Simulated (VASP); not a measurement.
# PbSe (Fm-3m) in VASP: a series of runs

PbSe is run at these levels: LDA; tasks: relaxation of cell and atoms, single point.

All numbers are computed with VASP 6.6.1; they aren't measurements. Logs are shortened: lines on timing, memory, paths and dates and some standing lists are left out, and cuts for length are marked.

**1. The cell of the first run**

It takes space group Fm-3m (No. 225, cubic). Conventional cell: a = 6.042 Å, b = 6.042 Å, c = 6.042 Å, α = 90.00°, β = 90.00°, γ = 90.00°. Within 4.0 Å of Pb (site symmetry m-3m) lie 6 Se at 3.02 Å. Se (site symmetry m-3m) has 6 Pb at 3.02 Å within 4.0 Å.

**2. Relaxation of cell and atoms, LDA**

INCAR reads:

```
SYSTEM = PbSe
PREC = Accurate ; ENCUT = 500
EDIFF = 1E-7 ; ISMEAR = 0
SIGMA = 0.1 ; LREAL = .FALSE.
LASPH = .TRUE. ; NELM = 120
ALGO = Normal ; ISIF = 3
LWAVE = .FALSE. ; LCHARG = .FALSE.
IBRION = 2 ; NSW = 100
EDIFFG = -0.002 ; GGA_COMPAT = .FALSE.
NELMIN = 4
```

KPOINTS reads:

```
regular mesh
0
G
  12 12 12
  0 0 0
```

POSCAR reads:

```
PbSe
1.0
    0.0000000000      3.0210732688      3.0210732688
    3.0210732688      0.0000000000      3.0210732688
    3.0210732688      3.0210732688      0.0000000000
Pb Se
1 1
Direct
    0.0000000000      0.0000000000      0.0000000000
    0.5000000000      0.5000000000      0.5000000000
```

Potentials or basis: VASP PAW LDA potentials, release 64 (Pb_d, Se).

Launch:

```bash
$ cat potpaw_LDA.64/Pb_d/POTCAR potpaw_LDA.64/Se/POTCAR > POTCAR
$ mpirun -np 1 vasp_std > vasp.out
```

OUTCAR:

```text
SYSTEM = PbSe
   PREC = Accurate
   ENCUT = 500
   EDIFF = 1E-7
   ISMEAR = 0
   LREAL = .FALSE.
   LASPH = .TRUE.
   NELM = 120
   ISIF = 3
   IBRION = 2
   NSW = 100
   EDIFFG = -0.002
   NELMIN = 4

 ion  position               nearest neighbor table
   1  0.000  0.000  0.000-   2 3.02   2 3.02   2 3.02   2 3.02   2 3.02   2 3.02
   2  0.500  0.500  0.500-   1 3.02   1 3.02   1 3.02   1 3.02   1 3.02   1 3.02

  LATTYP: Found a face centered cubic cell.
 ALAT       =     6.0421465376

  Lattice vectors:

 A1 = (   0.0000000000,   3.0210732688,   3.0210732688)
 A2 = (   3.0210732688,   0.0000000000,   3.0210732688)
 A3 = (   3.0210732688,   3.0210732688,   0.0000000000)

Analysis of symmetry for initial positions (statically):
=====================================================================
 Subroutine PRICEL returns:
 Original cell was already a primitive cell.

 Routine SETGRP: Setting up the symmetry group for a
 face centered cubic supercell.

 Subroutine GETGRP returns: Found 48 space group operations
 (whereof 48 operations were pure point group operations)
 out of a pool of 48 trial point group operations.

The static configuration has the point symmetry O_h .

Analysis of symmetry for dynamics (positions and initial velocities):
=====================================================================
 Subroutine PRICEL returns:
 Original cell was already a primitive cell.

 Routine SETGRP: Setting up the symmetry group for a
 face centered cubic supercell.

 Subroutine GETGRP returns: Found 48 space group operations
 (whereof 48 operations were pure point group operations)
 out of a pool of 48 trial point group operations.

The dynamic configuration has the point symmetry O_h .

 Subroutine INISYM returns: Found 48 space group operations
 (whereof 48 operations are pure point group operations),
 and found     1 'primitive' translations

----------------------------------------------------------------------------------------

                                     Primitive cell

  volume of cell :      55.1460

  direct lattice vectors                    reciprocal lattice vectors
     0.000000000  3.021073269  3.021073269    -0.165504096  0.165504096  0.165504096
     3.021073269  0.000000000  3.021073269     0.165504096 -0.165504096  0.165504096
     3.021073269  3.021073269  0.000000000     0.165504096  0.165504096 -0.165504096

  length of vectors
     4.272442790  4.272442790  4.272442790     0.286661503  0.286661503  0.286661503

  position of ions in fractional coordinates (direct lattice)
     0.000000000  0.000000000  0.000000000
     0.500000000  0.500000000  0.500000000

  ion indices of the primitive-cell ions
   primitive index   ion index
                 1           1
                 2           2

----------------------------------------------------------------------------------------

 KPOINTS: regular mesh

Automatic generation of k-mesh.
 Grid dimensions read from file:
 generate k-points for:   12   12   12

 Generating k-lattice:

  Cartesian coordinates                     Fractional coordinates (reciprocal lattice)
    -0.013792008  0.013792008  0.013792008     0.083333333  0.000000000  0.000000000
     0.013792008 -0.013792008  0.013792008     0.000000000  0.083333333  0.000000000
     0.013792008  0.013792008 -0.013792008     0.000000000  0.000000000  0.083333333

  Length of vectors
     0.023888459  0.023888459  0.023888459

  Shift w.r.t. Gamma in fractional coordinates (k-lattice)
     0.000000000  0.000000000  0.000000000

 Subroutine IBZKPT returns following result:
 ===========================================

 Found     72 irreducible k-points:

 Following reciprocal coordinates:
            Coordinates               Weight
  0.000000  0.000000  0.000000      1.000000
  0.083333  0.000000  0.000000      8.000000
  0.166667  0.000000  0.000000      8.000000
  0.250000  0.000000  0.000000      8.000000
  0.333333  0.000000  0.000000      8.000000
  0.416667  0.000000  0.000000      8.000000
[... 16 lines left out ...]
  0.500000  0.166667  0.000000     24.000000
 -0.416667  0.166667  0.000000     24.000000
 [... further k-points ...]
   k-points           NKPTS =     72   k-points in BZ     NKDIM =     72   number of bands    NBANDS=     14
   number of dos      NEDOS =    301   number of ions     NIONS =      2
   total plane-waves  NPLWV =  32768
   dimension x,y,z NGX =    32 NGY =   32 NGZ =   32
   dimension x,y,z NGXF=    64 NGYF=   64 NGZF=   64
   ions per type =               1   1
   NGX,Y,Z   is equivalent  to a cutoff of  12.45, 12.45, 12.45 a.u.
   NGXF,Y,Z  is equivalent  to a cutoff of  24.90, 24.90, 24.90 a.u.
 SYSTEM =  PbSe
   PREC   = accura    normal or accurate (medium, high low for compatibility)
   ISTART =      0    job   : 0-new  1-cont  2-samecut
   ICHARG =      2    charge: 1-file 2-atom 10-const
   ISPIN  =      1    spin polarized calculation?
   LNONCOLLINEAR =      F non collinear calculations
   LSORBIT =      F    spin-orbit coupling
   LASPH  =      T    aspherical Exc in radial PAW
   ENCUT  =  500.0 eV  36.75 Ry    6.06 a.u.   7.79  7.79  7.79*2*pi/ulx,y,z
   NELM   =    120;   NELMIN=  4; NELMDL= -5     # of ELM steps
   EDIFF  = 0.1E-06   stopping-criterion for ELM
   LREAL  =      F    real-space projection
   EDIFFG = -.2E-02   stopping-criterion for IOM
   NSW    =    100    number of steps for IOM
   IBRION =      2    ionic relax: 0-MD 1-quasi-New 2-CG
   NFREE  =      1    steps in history (QN), initial steepest desc. (CG)
   ISIF   =      3    stress and relaxation
   ISYM   =      2    0-nonsym 1-usesym 2-fastsym
   POTIM  = 0.5000    time-step for ionic-motion
   TEBEG  =    0.0;   TEEND  =   0.0 temperature during run
   PSTRESS=    0.0 pullay stress
   NELECT =      20.0000    total number of electrons
   NUPDOWN=      -1.0000    fix difference up-down
   EMIN   =  10.00;   EMAX   =-10.00  energy-range for DOS
   EFERMI =   0.00;   METHOD = LEGACY
   ISMEAR =     0;   SIGMA  =   0.10  broadening in eV -4-tet -1-fermi 0-gaus
   EFERMI_NEDOS =   21; number of points for ismear=-14 and -15
   IALGO  =     38    algorithm
   IMIX   =      4    mixing-type and parameters
     AMIX     =   0.40;   BMIX     =  1.00
     AMIX_MAG =   1.60;   BMIX_MAG =  1.00
  volume/ion in A,a.u.               =      27.57       186.07
  Fermi-wavevector in a.u.,A,eV,Ry     =   1.167473  2.206204 18.544654  1.362994
  Thomas-Fermi vector in A             =   2.303973
   LORBIT       =      0    0 simple, 1 ext, 2 COOP (PROOUT), +10 PAW based schemes
   GGA     = CA    functional components
   LHFCALC =     F    Hartree Fock is set to
   AEXX    =    0.0000 exact exchange contribution
   IVDW    =     0    specifies the selected vdW correction
   LEPSILON=     F    determine dielectric tensor
   LRPA    =     F    only Hartree local field effects (RPA)
 conjugate gradient relaxation of ions
 non-spin polarized calculation
 Gauss-broadening in eV      SIGMA  =   0.10
  energy-cutoff  :      500.00
  volume of cell :       55.15
 maximum number of plane-waves:      1424
   NGX = 15   NGY = 15   NGZ = 15

--------------------------------------- Ionic step        1  -------------------------------------------

 number of electron      20.0000005 magnetization

 Free energy of the ion-electron system (eV)
  ---------------------------------------------------
  ext. energy  EPLUGINS =         0.00000000
  ---------------------------------------------------
  free energy    TOTEN  =        -9.45697353 eV

  energy without entropy =       -9.45671703  energy(sigma->0) =       -9.45684528

------------------------ aborting loop because EDIFF is reached ----------------------------------------

  FORCE on cell =-STRESS in cart. coord.  units (eV):
  Direction    XX          YY          ZZ          XY          YZ          ZX
  --------------------------------------------------------------------------------------
  -------------------------------------------------------------------------------------
  Total        0.0373332      0.0373332      0.0373332      0.0000000      0.0000000     -0.0000000
  in kB        1.0846562      1.0846562      1.0846562      0.0000000      0.0000000     -0.0000000
  external PRESSURE =       1.0846562 kB  Pullay stress =       0.0000000 kB
[... 57 lines left out ...]
  energy  without entropy=       -9.4567490950  energy(sigma->0) =       -9.45687538

--------------------------------------- Ionic step        3  -------------------------------------------

 number of electron      20.0000005 magnetization

 Free energy of the ion-electron system (eV)
  ---------------------------------------------------
  ext. energy  EPLUGINS =         0.00000000
  ---------------------------------------------------
  free energy    TOTEN  =        -9.45700856 eV

  energy without entropy =       -9.45675465  energy(sigma->0) =       -9.45688161

 E-fermi :   5.4379     XC(G=0): -10.0131

 val. band max:        5.4210559939   @ k =   0.5000   0.0000   0.0000
 cond. band min:       5.4546917924   @ k =   0.5000   0.0000   0.0000
 fundamental gap:      0.0336357985
 Fermi energy:         5.4378738938

 k-point     1 :       0.0000    0.0000    0.0000
  band No.  band energies     occupation
      1     -11.4654      2.00000
      2     -11.4654      2.00000
      3     -11.4614      2.00000
      4     -11.4614      2.00000
      5     -11.4614      2.00000
      6      -8.5519      2.00000
      7      -0.9371      2.00000
      8       3.3458      2.00000
      9       3.3458      2.00000
     10       3.3458      2.00000
     11      10.0673      0.00000
     12      10.0673      0.00000
     13      10.0673      0.00000
     14      11.7809      0.00000
[... 375 lines left out ...]
 k-point    24 :      -0.4167    0.1667    0.0000
  band No.  band energies     occupation
      1     -11.5189      2.00000
      2     -11.4848      2.00000
      3     -11.4526      2.00000
      4     -11.4320      2.00000
      5     -11.4233      2.00000
      6      -7.2552      2.00000
      7      -3.4692      2.00000
      8       2.1417      2.00000
      9       3.3813      2.00000
     10       4.2063      2.00000
     11       6.7440      0.00000
     12       7.5797      0.00000
     13       9.0585      0.00000
     14      13.1930      0.00000

 [... further k-points ...]
[... 5 lines left out ...]
  --------------------------------------------------------------------------------------
  -------------------------------------------------------------------------------------
  Total       -0.0008164     -0.0008164     -0.0008164      0.0000000      0.0000000     -0.0000000
  in kB       -0.0236741     -0.0236741     -0.0236741      0.0000000      0.0000000     -0.0000000
  external PRESSURE =      -0.0236741 kB  Pullay stress =       0.0000000 kB
[... 17 lines left out ...]
  FREE ENERGIE OF THE ION-ELECTRON SYSTEM (eV)
  ---------------------------------------------------
  free  energy   TOTEN  =        -9.4570085630 eV

  energy  without entropy=       -9.4567546484  energy(sigma->0) =       -9.45688161

 reached required accuracy - stopping structural energy minimisation
```

Wall time 57 s (1 thread of Intel Xeon (Emerald Rapids), shared host); peak memory 0.2 GiB.

What came out:

| Property | Result |
| --- | --- |
| Free energy | -9.4570 eV |
| Relaxed volume | 27.62 Å³/atom |
| Relaxed cell | a = 4.275 Å, b = 4.275 Å, c = 4.275 Å, α = 60.00°, β = 60.00°, γ = 60.00° |
| Space group after relaxing (to 0.1 Å) | Fm-3m (No. 225) |
| Energy gained by relaxing | 0.0 meV/atom |
| Ionic steps | 3 |
| Pressure after relaxing | 0.0 GPa |
| Band gap on the k mesh | 0.03 eV |

Final structure:
```yaml
crystal:
  lattice:
    - [0.00000, 3.02295, 3.02295]
    - [3.02295, 0.00000, 3.02295]
    - [3.02295, 3.02295, 0.00000]
  atoms:
    - { symbol: Pb, position: [0.00000, 0.00000, 0.00000] }
    - { symbol: Se, position: [0.50000, 0.50000, 0.50000] }
```

Caveat: spin-orbit coupling is left out, which moves the levels of the heavy elements. A k mesh can miss the band edges.

**3. Single point, LDA**

INCAR reads:

```
SYSTEM = PbSe
PREC     = Accurate       ! precision mode
ENCUT    = 500            ! plane-wave cutoff, eV
EDIFF    = 1E-6           ! SCF threshold, eV
ISMEAR   = 0              ! smearing method
SIGMA    = 0.01           ! smearing width, eV
LREAL    = .FALSE.        ! projectors in reciprocal space
LASPH    = .TRUE.         ! aspherical terms in the spheres
NELM     = 120            ! most SCF steps
ALGO     = Normal         ! electronic algorithm
ISIF     = 2              ! what is computed and relaxed
LWAVE    = .FALSE.        ! write WAVECAR
LCHARG   = .FALSE.        ! write CHGCAR
GGA      = CA             ! functional
NBANDS   = 17             ! bands
GGA_COMPAT= .FALSE.
```

KPOINTS reads:

```
regular mesh
0
G
  10 10 10
  0 0 0
```

POSCAR is that of step 2.

Potentials or basis: VASP PAW LDA potentials, release 64 (Pb_d, Se).

Launch:

```bash
$ cat potpaw_LDA.64/Pb_d/POTCAR potpaw_LDA.64/Se/POTCAR > POTCAR
$ mpirun -np 1 vasp_std > vasp.out
```

It took 34 s on 1 thread of Intel Xeon 8481C, shared host; peak memory 0.18 GiB.

The run converged. Its results:

| Property | Result |
| --- | --- |
| Free energy | -9.4570 eV |
| Pressure | 0.1 GPa |
| Band gap on the k mesh | 0.03 eV |

Levels at points of the mesh, in eV from the valence-band top:
```tsv
k point	band 6	band 7	band 8	band 9	band 10	band 11	band 12	band 13	band 14	band 15
(0.00, 0.00, 0.00)	-13.99	-6.36	-2.09	-2.09	-2.09	4.65	4.65	4.65	6.35	6.35
(0.50, 0.00, 0.00)	-12.82	-9.13	-1.63	-1.63	0.00	0.03	1.48	1.48	8.42	10.08
(0.50, 0.50, 0.00)	-12.38	-7.56	-5.39	-3.53	-3.53	3.41	5.62	5.62	6.07	11.39
```

Caveat: spin-orbit coupling is left out, which moves the levels of the heavy elements.
